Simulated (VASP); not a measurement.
# CsH (Pm-3m) in VASP: notebook

Runs on CsH. Level: r2SCAN. Tasks: relaxation of cell and atoms, single point.

Program: VASP 6.6.1. These are calculated values, not measurements. Logs are shortened: lines on timing, memory, paths and dates and some standing lists are left out, and cuts for length are marked.

## 1. The cell of the first run

The structure is cubic, space group Pm-3m (No. 221). Conventional cell: a = 3.820 Å, b = 3.820 Å, c = 3.820 Å, α = 90.00°, β = 90.00°, γ = 90.00°. Within 4.4 Å of Cs (site symmetry m-3m) lie 8 H at 3.31 Å and 6 Cs at 3.82 Å. H (site symmetry m-3m) has 8 Cs at 3.31 Å and 6 H at 3.82 Å within 4.4 Å.

## 2. Relaxation of cell and atoms, r2SCAN

File POSCAR:

```
CsH
1.0
    3.8200000000      0.0000000000      0.0000000000
    0.0000000000      3.8200000000      0.0000000000
    0.0000000000      0.0000000000      3.8200000000
Cs H
1 1
Direct
    0.0000000000      0.0000000000      0.0000000000
    0.5000000000      0.5000000000      0.5000000000
```

File INCAR.step1:

```
  PREC = Accurate
  ENCUT = 550
  ISMEAR = -1
  SIGMA = 0.02
  LREAL = False
  LASPH = True
  NELM = 120
  GGA = PE
  ALGO = Normal
  EDIFF = 1E-5
  LWAVE = True
  LCHARG = False
  GGA_COMPAT = False
  IBRION = 2
  ISIF = 3
  EDIFFG = -0.005
  NELMIN = 4
  NSW = 100
```

File INCAR.step2:

```
  PREC = Accurate
  ENCUT = 550
  EDIFF = 1E-7
  ISMEAR = -1
  SIGMA = 0.02
  LREAL = False
  LASPH = True
  NELM = 120
  ALGO = Normal
  ISIF = 3
  LWAVE = False
  LCHARG = False
  METAGGA = R2SCAN
  LMIXTAU = True
  IBRION = 2
  NSW = 80
  EDIFFG = -0.01
  ISTART = 1
  GGA_COMPAT = False
  NELMIN = 4
```

File KPOINTS:

```
Automatic mesh
0
Gamma
  6 6 6
```

Potentials or basis: VASP PAW PBE potentials, release 64 (Cs_sv, H).

Started as:

```
cat potpaw_PBE.64/Cs_sv/POTCAR potpaw_PBE.64/H/POTCAR > POTCAR
cp INCAR.step1 INCAR
mpirun -np 1 vasp_std > vasp.out
cp INCAR.step2 INCAR
mpirun -np 1 vasp_std > vasp.out
```

OUTCAR:

```text
PREC = Accurate
   ENCUT = 550
   EDIFF = 1E-7
   ISMEAR = -1
   LREAL = False
   LASPH = True
   NELM = 120
   ISIF = 3
   METAGGA = R2SCAN
   IBRION = 2
   NSW = 80
   EDIFFG = -0.01
   ISTART = 1
   NELMIN = 4

 ion  position               nearest neighbor table
   1  0.000  0.000  0.000-
   2  0.500  0.500  0.500-

  LATTYP: Found a simple cubic cell.
 ALAT       =     3.8200000000

  Lattice vectors:

 A1 = (   3.8200000000,   0.0000000000,   0.0000000000)
 A2 = (   0.0000000000,   3.8200000000,   0.0000000000)
 A3 = (   0.0000000000,   0.0000000000,   3.8200000000)

Analysis of symmetry for initial positions (statically):
=====================================================================
 Subroutine PRICEL returns:
 Original cell was already a primitive cell.

 Routine SETGRP: Setting up the symmetry group for a
 simple cubic supercell.

 Subroutine GETGRP returns: Found 48 space group operations
 (whereof 48 operations were pure point group operations)
 out of a pool of 48 trial point group operations.

The static configuration has the point symmetry O_h .

Analysis of symmetry for dynamics (positions and initial velocities):
=====================================================================
 Subroutine PRICEL returns:
 Original cell was already a primitive cell.

 Routine SETGRP: Setting up the symmetry group for a
 simple cubic supercell.

 Subroutine GETGRP returns: Found 48 space group operations
 (whereof 48 operations were pure point group operations)
 out of a pool of 48 trial point group operations.

The dynamic configuration has the point symmetry O_h .

 Subroutine INISYM returns: Found 48 space group operations
 (whereof 48 operations are pure point group operations),
 and found     1 'primitive' translations

----------------------------------------------------------------------------------------

                                     Primitive cell

  volume of cell :      55.7430

  direct lattice vectors                    reciprocal lattice vectors
     3.820000000  0.000000000  0.000000000     0.261780105  0.000000000  0.000000000
     0.000000000  3.820000000  0.000000000     0.000000000  0.261780105  0.000000000
     0.000000000  0.000000000  3.820000000     0.000000000  0.000000000  0.261780105

  length of vectors
     3.820000000  3.820000000  3.820000000     0.261780105  0.261780105  0.261780105

  position of ions in fractional coordinates (direct lattice)
     0.000000000  0.000000000  0.000000000
     0.500000000  0.500000000  0.500000000

  ion indices of the primitive-cell ions
   primitive index   ion index
                 1           1
                 2           2

----------------------------------------------------------------------------------------

 KPOINTS: Automatic mesh

Automatic generation of k-mesh.
 Grid dimensions read from file:
 generate k-points for:    6    6    6

 Generating k-lattice:

  Cartesian coordinates                     Fractional coordinates (reciprocal lattice)
     0.043630017  0.000000000  0.000000000     0.166666667  0.000000000  0.000000000
     0.000000000  0.043630017  0.000000000     0.000000000  0.166666667  0.000000000
     0.000000000  0.000000000  0.043630017     0.000000000  0.000000000  0.166666667

  Length of vectors
     0.043630017  0.043630017  0.043630017

  Shift w.r.t. Gamma in fractional coordinates (k-lattice)
     0.000000000  0.000000000  0.000000000

 Subroutine IBZKPT returns following result:
 ===========================================

 Found     20 irreducible k-points:

 Following reciprocal coordinates:
            Coordinates               Weight
  0.000000  0.000000  0.000000      1.000000
  0.166667  0.000000  0.000000      6.000000
  0.333333  0.000000  0.000000      6.000000
  0.500000  0.000000  0.000000      3.000000
  0.166667  0.166667  0.000000     12.000000
  0.333333  0.166667  0.000000     24.000000
[... 12 lines left out ...]
  0.500000  0.500000  0.333333      6.000000
  0.500000  0.500000  0.500000      1.000000
   k-points           NKPTS =     20   k-points in BZ     NKDIM =     20   number of bands    NBANDS=      9
   number of dos      NEDOS =    301   number of ions     NIONS =      2
   total plane-waves  NPLWV =  27000
   dimension x,y,z NGX =    30 NGY =   30 NGZ =   30
   dimension x,y,z NGXF=    60 NGYF=   60 NGZF=   60
   ions per type =               1   1
   NGX,Y,Z   is equivalent  to a cutoff of  13.06, 13.06, 13.06 a.u.
   NGXF,Y,Z  is equivalent  to a cutoff of  26.11, 26.11, 26.11 a.u.
 SYSTEM =  unknown system
   PREC   = accura    normal or accurate (medium, high low for compatibility)
   ISTART =      1    job   : 0-new  1-cont  2-samecut
   ICHARG =      0    charge: 1-file 2-atom 10-const
   ISPIN  =      1    spin polarized calculation?
   LNONCOLLINEAR =      F non collinear calculations
   LSORBIT =      F    spin-orbit coupling
   LASPH  =      T    aspherical Exc in radial PAW
   ENCUT  =  550.0 eV  40.42 Ry    6.36 a.u.   7.30  7.30  7.30*2*pi/ulx,y,z
   NELM   =    120;   NELMIN=  4; NELMDL=  0     # of ELM steps
   EDIFF  = 0.1E-06   stopping-criterion for ELM
   LREAL  =      F    real-space projection
   EDIFFG = -.1E-01   stopping-criterion for IOM
   NSW    =     80    number of steps for IOM
   IBRION =      2    ionic relax: 0-MD 1-quasi-New 2-CG
   NFREE  =      1    steps in history (QN), initial steepest desc. (CG)
   ISIF   =      3    stress and relaxation
   ISYM   =      2    0-nonsym 1-usesym 2-fastsym
   POTIM  = 0.5000    time-step for ionic-motion
   TEBEG  =    0.0;   TEEND  =   0.0 temperature during run
   PSTRESS=    0.0 pullay stress
   NELECT =      10.0000    total number of electrons
   NUPDOWN=      -1.0000    fix difference up-down
   EMIN   =  10.00;   EMAX   =-10.00  energy-range for DOS
   EFERMI =   0.00;   METHOD = LEGACY
   ISMEAR =    -1;   SIGMA  =   0.02  broadening in eV -4-tet -1-fermi 0-gaus
   EFERMI_NEDOS =   21; number of points for ismear=-14 and -15
   IALGO  =     38    algorithm
   IMIX   =      4    mixing-type and parameters
     AMIX     =   0.40;   BMIX     =  1.00
     AMIX_MAG =   1.60;   BMIX_MAG =  1.00
  volume/ion in A,a.u.               =      27.87       188.09
  Fermi-wavevector in a.u.,A,eV,Ry     =   0.923304  1.744792 11.598839  0.852491
  Thomas-Fermi vector in A             =   2.048926
   LORBIT       =      0    0 simple, 1 ext, 2 COOP (PROOUT), +10 PAW based schemes
   METAGGA = R2SCAN    functional components
   LHFCALC =     F    Hartree Fock is set to
   AEXX    =    0.0000 exact exchange contribution
   IVDW    =     0    specifies the selected vdW correction
   LEPSILON=     F    determine dielectric tensor
   LRPA    =     F    only Hartree local field effects (RPA)
 conjugate gradient relaxation of ions
 non-spin polarized calculation
  energy-cutoff  :      550.00
  volume of cell :       55.74
 maximum number of plane-waves:      1654
 NGX is ok and might be reduce to    30

 number of electron      10.0000003 magnetization

 Free energy of the ion-electron system (eV)
  ---------------------------------------------------
  ext. energy  EPLUGINS =         0.00000000
  ---------------------------------------------------
  free energy    TOTEN  =       -28.95668581 eV

  energy without entropy =      -28.95668581  energy(sigma->0) =      -28.95668581

 E-fermi :   0.9474     XC(G=0):  -8.2680

 val. band max:        0.4707622263   @ k =   0.5000   0.5000   0.5000
 cond. band min:       3.6225143557   @ k =   0.5000   0.5000   0.5000
 fundamental gap:      3.1517521294
 Fermi energy:         0.9473574755

 k-point     1 :       0.0000    0.0000    0.0000
  band No.  band energies     occupation
      1     -22.0146      2.00000
      2      -7.7064      2.00000
      3      -7.7064      2.00000
      4      -7.7064      2.00000
      5      -1.4269      2.00000
      6       4.2777      0.00000
      7       4.2777      0.00000
      8       8.4355      0.00000
      9      10.4383      0.00000

 k-point     2 :       0.1667    0.0000    0.0000
  band No.  band energies     occupation
      1     -21.9750      2.00000
      2      -8.1479      2.00000
      3      -7.6687      2.00000
      4      -7.6687      2.00000
      5      -1.0394      2.00000
      6       4.4427      0.00000
      7       4.7481      0.00000
      8       7.8503      0.00000
      9       8.9395      0.00000

 k-point     3 :       0.3333    0.0000    0.0000
  band No.  band energies     occupation
      1     -21.8938      2.00000
      2      -8.8962      2.00000
      3      -7.5916      2.00000
      4      -7.5916      2.00000
      5      -0.2577      2.00000
      6       4.3326      0.00000
      7       4.8307      0.00000
      8       7.5634      0.00000
      9       7.5634      0.00000

 k-point     4 :       0.5000    0.0000    0.0000
  band No.  band energies     occupation
      1     -21.8520      2.00000
      2      -9.2248      2.00000
      3      -7.5521      2.00000
      4      -7.5521      2.00000
      5       0.2202      2.00000
      6       3.6757      0.00000
      7       5.0678      0.00000
      8       7.0660      0.00000
      9       7.0660      0.00000
[... 157 lines left out ...]
 k-point    18 :       0.5000    0.3333    0.3333
  band No.  band energies     occupation
      1     -21.6252      2.00000
      2      -8.8107      2.00000
      3      -8.4716      2.00000
      4      -8.4371      2.00000
      5      -0.0895      2.00000
      6       4.1526      0.00000
      7       4.6400      0.00000
      8       5.6019      0.00000
      9       9.0580      0.00000

 k-point    19 :       0.5000    0.5000    0.3333
  band No.  band energies     occupation
      1     -21.5867      2.00000
      2      -8.7458      2.00000
      3      -8.7458      2.00000
      4      -8.4007      2.00000
      5       0.0422      2.00000
      6       4.1679      0.00000
      7       4.1679      0.00000
      8       4.4905      0.00000
      9       9.3929      0.00000

 k-point    20 :       0.5000    0.5000    0.5000
  band No.  band energies     occupation
      1     -21.5485      2.00000
      2      -8.6879      2.00000
      3      -8.6879      2.00000
      4      -8.6879      2.00000
      5       0.4708      2.00000
      6       3.6225      0.00000
      7       3.6225      0.00000
      8       3.6225      0.00000
      9      12.7046      0.00000

------------------------ aborting loop because EDIFF is reached ----------------------------------------

  FORCE on cell =-STRESS in cart. coord.  units (eV):
  Direction    XX          YY          ZZ          XY          YZ          ZX
  --------------------------------------------------------------------------------------
  -------------------------------------------------------------------------------------
  Total        0.0022652      0.0022652      0.0022652     -0.0000000      0.0000000     -0.0000000
  in kB        0.0651072      0.0651072      0.0651072     -0.0000000      0.0000000     -0.0000000
  external PRESSURE =       0.0651072 kB  Pullay stress =       0.0000000 kB

 VOLUME and BASIS-vectors are now :
 -----------------------------------------------------------------------------
  energy-cutoff  :      550.00
  volume of cell :       55.74
      direct lattice vectors                 reciprocal lattice vectors
     3.820000000  0.000000000  0.000000000     0.261780105  0.000000000  0.000000000
     0.000000000  3.820000000  0.000000000     0.000000000  0.261780105  0.000000000
     0.000000000  0.000000000  3.820000000     0.000000000  0.000000000  0.261780105

 POSITION                                       TOTAL-FORCE (eV/Angst)
 -----------------------------------------------------------------------------------
      0.00000      0.00000      0.00000         0.000000      0.000000      0.000000
      1.91000      1.91000      1.91000         0.000000      0.000000      0.000000
 -----------------------------------------------------------------------------------
    total drift:                                0.000000     -0.000000     -0.000000

  FREE ENERGIE OF THE ION-ELECTRON SYSTEM (eV)
  ---------------------------------------------------
  free  energy   TOTEN  =       -28.9566858115 eV

  energy  without entropy=      -28.9566858115  energy(sigma->0) =      -28.95668581

 reached required accuracy - stopping structural energy minimisation
```

It took 92 s on 1 thread of Intel Xeon (Emerald Rapids), shared host; peak memory 0.17 GiB.

What came out:

```
Free energy             : -28.9567 eV
Pressure after relaxing : 0.0 GPa
Band gap on the k mesh  : 3.15 eV
```

Final structure:
```
Cs H
1.0
     3.82000    0.00000    0.00000
     0.00000    3.82000    0.00000
     0.00000    0.00000    3.82000
Cs H
1 1
Direct
  0.00000 0.00000 0.00000
  0.50000 0.50000 0.50000
```

Caveat: the relaxation stopped at its first step, so nothing moved; the PAW data sets were made with another functional, which shifts forces and pressure a little; spin-orbit coupling is left out, which moves the levels of the heavy elements.

(Part 1 of 2 ends here.)
